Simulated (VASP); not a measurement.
# In (Pm-3m) in VASP: single point with LDA

Aim: the single point of In with LDA.

Everything below comes from runs of VASP 6.6.1. Logs are shortened: lines on timing, memory, paths and dates and some standing lists are left out, and cuts for length are marked.

## (1) The cell of the first run

It takes space group Pm-3m (No. 221, cubic). The conventional cell has a = 4.005 Å, b = 4.005 Å, c = 4.005 Å, α = 90.00°, β = 90.00°, γ = 90.00°. In (site symmetry m-3m) has 6 In at 4.00 Å within 5.3 Å.

## (2) Single point, LDA

INCAR reads:

```
ALGO = Normal
EDIFF = 1E-6
ENCUT = 500
GGA = CA
GGA_COMPAT = False
ISIF = 2
ISMEAR = -1
LASPH = True
LCHARG = True
LELF = True
LREAL = False
LVHAR = True
LWAVE = False
NBANDS = 12
NELM = 120
PREC = Accurate
SIGMA = 0.1
```

KPOINTS reads:

```
k-points
0
Gamma
  6 6 6
```

POSCAR reads:

```
In
1.0
    4.0049000000      0.0000000000      0.0000000000
    0.0000000000      4.0049000000      0.0000000000
    0.0000000000      0.0000000000      4.0049000000
In
1
Direct
    0.0000000000      0.0000000000      0.0000000000
```

Potentials or basis: VASP PAW LDA potentials, release 64 (In_d).

On the command line:

```sh
$ cat potpaw_LDA.64/In_d/POTCAR > POTCAR
$ mpirun -np 1 vasp_std > vasp.out
```

OUTCAR:

```text
EDIFF = 1E-6
   ENCUT = 500
   GGA = CA
   ISIF = 2
   ISMEAR = -1
   LASPH = True
   LREAL = False
   NELM = 120
   PREC = Accurate

 ion  position               nearest neighbor table
   1  0.000  0.000  0.000-

  LATTYP: Found a simple cubic cell.
 ALAT       =     4.0049000000

  Lattice vectors:

 A1 = (   4.0049000000,   0.0000000000,   0.0000000000)
 A2 = (   0.0000000000,   4.0049000000,   0.0000000000)
 A3 = (   0.0000000000,   0.0000000000,   4.0049000000)

Analysis of symmetry for initial positions (statically):
=====================================================================
 Subroutine PRICEL returns:
 Original cell was already a primitive cell.

 Routine SETGRP: Setting up the symmetry group for a
 simple cubic supercell.

 Subroutine GETGRP returns: Found 48 space group operations
 (whereof 48 operations were pure point group operations)
 out of a pool of 48 trial point group operations.

The static configuration has the point symmetry O_h .

Analysis of symmetry for dynamics (positions and initial velocities):
=====================================================================
 Subroutine PRICEL returns:
 Original cell was already a primitive cell.

 Routine SETGRP: Setting up the symmetry group for a
 simple cubic supercell.

 Subroutine GETGRP returns: Found 48 space group operations
 (whereof 48 operations were pure point group operations)
 out of a pool of 48 trial point group operations.

The dynamic configuration has the point symmetry O_h .

 Subroutine INISYM returns: Found 48 space group operations
 (whereof 48 operations are pure point group operations),
 and found     1 'primitive' translations

----------------------------------------------------------------------------------------

                                     Primitive cell

  volume of cell :      64.2355

  direct lattice vectors                    reciprocal lattice vectors
     4.004900000  0.000000000  0.000000000     0.249694125  0.000000000  0.000000000
     0.000000000  4.004900000  0.000000000     0.000000000  0.249694125  0.000000000
     0.000000000  0.000000000  4.004900000     0.000000000  0.000000000  0.249694125

  length of vectors
     4.004900000  4.004900000  4.004900000     0.249694125  0.249694125  0.249694125

  position of ions in fractional coordinates (direct lattice)
     0.000000000  0.000000000  0.000000000

  ion indices of the primitive-cell ions
   primitive index   ion index
                 1           1

----------------------------------------------------------------------------------------

 KPOINTS: k-points

Automatic generation of k-mesh.
 Grid dimensions read from file:
 generate k-points for:    6    6    6

 Generating k-lattice:

  Cartesian coordinates                     Fractional coordinates (reciprocal lattice)
     0.041615687  0.000000000  0.000000000     0.166666667  0.000000000  0.000000000
     0.000000000  0.041615687  0.000000000     0.000000000  0.166666667  0.000000000
     0.000000000  0.000000000  0.041615687     0.000000000  0.000000000  0.166666667

  Length of vectors
     0.041615687  0.041615687  0.041615687

  Shift w.r.t. Gamma in fractional coordinates (k-lattice)
     0.000000000  0.000000000  0.000000000

 Subroutine IBZKPT returns following result:
 ===========================================

 Found     20 irreducible k-points:

 Following reciprocal coordinates:
            Coordinates               Weight
  0.000000  0.000000  0.000000      1.000000
  0.166667  0.000000  0.000000      6.000000
  0.333333  0.000000  0.000000      6.000000
  0.500000  0.000000  0.000000      3.000000
  0.166667  0.166667  0.000000     12.000000
  0.333333  0.166667  0.000000     24.000000
[... 12 lines left out ...]
  0.500000  0.500000  0.333333      6.000000
  0.500000  0.500000  0.500000      1.000000
   k-points           NKPTS =     20   k-points in BZ     NKDIM =     20   number of bands    NBANDS=     12
   number of dos      NEDOS =    301   number of ions     NIONS =      1
   total plane-waves  NPLWV =  27000
   dimension x,y,z NGX =    30 NGY =   30 NGZ =   30
   dimension x,y,z NGXF=    60 NGYF=   60 NGZF=   60
   ions per type =               1
   NGX,Y,Z   is equivalent  to a cutoff of  12.45, 12.45, 12.45 a.u.
   NGXF,Y,Z  is equivalent  to a cutoff of  24.91, 24.91, 24.91 a.u.
 SYSTEM =  unknown system
   PREC   = accura    normal or accurate (medium, high low for compatibility)
   ISTART =      0    job   : 0-new  1-cont  2-samecut
   ICHARG =      2    charge: 1-file 2-atom 10-const
   ISPIN  =      1    spin polarized calculation?
   LNONCOLLINEAR =      F non collinear calculations
   LSORBIT =      F    spin-orbit coupling
   LASPH  =      T    aspherical Exc in radial PAW
   ENCUT  =  500.0 eV  36.75 Ry    6.06 a.u.   7.30  7.30  7.30*2*pi/ulx,y,z
   NELM   =    120;   NELMIN=  2; NELMDL= -5     # of ELM steps
   EDIFF  = 0.1E-05   stopping-criterion for ELM
   LREAL  =      F    real-space projection
   EDIFFG = 0.1E-04   stopping-criterion for IOM
   NSW    =      0    number of steps for IOM
   IBRION =     -1    ionic relax: 0-MD 1-quasi-New 2-CG
   NFREE  =      0    steps in history (QN), initial steepest desc. (CG)
   ISIF   =      2    stress and relaxation
   ISYM   =      2    0-nonsym 1-usesym 2-fastsym
   POTIM  = 0.5000    time-step for ionic-motion
   TEBEG  =    0.0;   TEEND  =   0.0 temperature during run
   PSTRESS=    0.0 pullay stress
   NELECT =      13.0000    total number of electrons
   NUPDOWN=      -1.0000    fix difference up-down
   EMIN   =  10.00;   EMAX   =-10.00  energy-range for DOS
   EFERMI =   0.00;   METHOD = LEGACY
   ISMEAR =    -1;   SIGMA  =   0.10  broadening in eV -4-tet -1-fermi 0-gaus
   EFERMI_NEDOS =   21; number of points for ismear=-14 and -15
   IALGO  =     38    algorithm
   IMIX   =      4    mixing-type and parameters
     AMIX     =   0.40;   BMIX     =  1.00
     AMIX_MAG =   1.60;   BMIX_MAG =  1.00
  volume/ion in A,a.u.               =      64.24       433.48
  Fermi-wavevector in a.u.,A,eV,Ry     =   0.961164  1.816337 12.569561  0.923837
  Thomas-Fermi vector in A             =   2.090512
   LORBIT       =      0    0 simple, 1 ext, 2 COOP (PROOUT), +10 PAW based schemes
   GGA     = CA    functional components
   LHFCALC =     F    Hartree Fock is set to
   AEXX    =    0.0000 exact exchange contribution
   IVDW    =     0    specifies the selected vdW correction
   LEPSILON=     F    determine dielectric tensor
   LRPA    =     F    only Hartree local field effects (RPA)
 non-spin polarized calculation
  energy-cutoff  :      500.00
  volume of cell :       64.24
 maximum number of plane-waves:      1654
 NGX is ok and might be reduce to    30
   NGX = 15   NGY = 15   NGZ = 15

 number of electron      13.0000008 magnetization

 Free energy of the ion-electron system (eV)
  ---------------------------------------------------
  ext. energy  EPLUGINS =         0.00000000
  ---------------------------------------------------
  free energy    TOTEN  =        -1.92464050 eV

  energy without entropy =       -1.87808598  energy(sigma->0) =       -1.90136324

 E-fermi :   0.8517     XC(G=0):  -6.8366

 val. band max:        0.7213406041   @ k =   0.5000   0.5000   0.0000
 cond. band min:       0.8968221604   @ k =   0.3333   0.1667   0.1667
 fundamental gap:      0.1754815562
 Fermi energy:         0.8516571727

 k-point     1 :       0.0000    0.0000    0.0000
  band No.  band energies     occupation
      1     -14.0257      2.00000
      2     -14.0257      2.00000
      3     -13.9568      2.00000
      4     -13.9568      2.00000
      5     -13.9568      2.00000
      6      -5.2710      2.00000
      7       4.3607      0.00000
      8       4.3607      0.00000
      9       4.3607      0.00000
     10       6.3404      0.00000
     11       7.4613      0.00000
     12       7.4613      0.00000

 k-point     2 :       0.1667    0.0000    0.0000
  band No.  band energies     occupation
      1     -14.0251      2.00000
      2     -14.0111      2.00000
      3     -13.9611      2.00000
      4     -13.9611      2.00000
      5     -13.9565      2.00000
      6      -5.0672      2.00000
      7       2.5280      0.00000
      8       4.5524      0.00000
      9       4.5524      0.00000
     10       6.8799      0.00000
     11       7.6815      0.00000
     12       9.4399      0.00000

 k-point     3 :       0.3333    0.0000    0.0000
  band No.  band energies     occupation
      1     -14.0238      2.00000
      2     -13.9817      2.00000
      3     -13.9695      2.00000
      4     -13.9695      2.00000
      5     -13.9558      2.00000
      6      -4.5414      2.00000
      7       0.4705      1.95672
      8       5.0115      0.00000
      9       5.0115      0.00000
     10       7.6260      0.00000
     11       8.3144      0.00000
     12      10.4630      0.00000
[... 226 lines left out ...]
 k-point    19 :       0.5000    0.5000    0.3333
  band No.  band energies     occupation
      1     -13.9931      2.00000
      2     -13.9874      2.00000
      3     -13.9874      2.00000
      4     -13.9477      2.00000
      5     -13.9323      2.00000
      6      -2.3815      2.00000
      7       1.4290      0.00620
      8       1.4290      0.00620
      9       2.6688      0.00000
     10       5.2086      0.00000
     11       6.8236      0.00000
     12       6.8236      0.00000

 k-point    20 :       0.5000    0.5000    0.5000
  band No.  band energies     occupation
      1     -13.9925      2.00000
      2     -13.9925      2.00000
      3     -13.9925      2.00000
      4     -13.9321      2.00000
      5     -13.9321      2.00000
      6      -2.0171      2.00000
      7       1.7662      0.00021
      8       1.7662      0.00021
      9       1.7662      0.00021
     10       5.9882      0.00000
     11       5.9882      0.00000
     12       5.9882      0.00000

------------------------ aborting loop because EDIFF is reached ----------------------------------------

  FORCE on cell =-STRESS in cart. coord.  units (eV):
  Direction    XX          YY          ZZ          XY          YZ          ZX
  --------------------------------------------------------------------------------------
  -------------------------------------------------------------------------------------
  Total       -1.6528790     -1.6528790     -1.6528790     -0.0000000      0.0000000     -0.0000000
  in kB      -41.2265129    -41.2265129    -41.2265129     -0.0000000      0.0000000     -0.0000000
  external PRESSURE =     -41.2265129 kB  Pullay stress =       0.0000000 kB

 VOLUME and BASIS-vectors are now :
 -----------------------------------------------------------------------------
  energy-cutoff  :      500.00
  volume of cell :       64.24
      direct lattice vectors                 reciprocal lattice vectors
     4.004900000  0.000000000  0.000000000     0.249694125  0.000000000  0.000000000
     0.000000000  4.004900000  0.000000000     0.000000000  0.249694125  0.000000000
     0.000000000  0.000000000  4.004900000     0.000000000  0.000000000  0.249694125

 POSITION                                       TOTAL-FORCE (eV/Angst)
 -----------------------------------------------------------------------------------
      0.00000      0.00000      0.00000         0.000000      0.000000      0.000000
 -----------------------------------------------------------------------------------
    total drift:                               -0.000000     -0.000000     -0.000000

  FREE ENERGIE OF THE ION-ELECTRON SYSTEM (eV)
  ---------------------------------------------------
  free  energy   TOTEN  =        -1.9246405007 eV

  energy  without entropy=       -1.8780859799  energy(sigma->0) =       -1.90136324
```

Wall time 19 s (1 thread of AMD EPYC 7R43 (Zen 3), shared host); peak memory 0.11 GiB.

Results:

```yaml
Free_energy: -1.9246 eV
Pressure: -4.1 GPa
```

Caveat: spin-orbit coupling is left out, which moves the levels of the heavy elements.
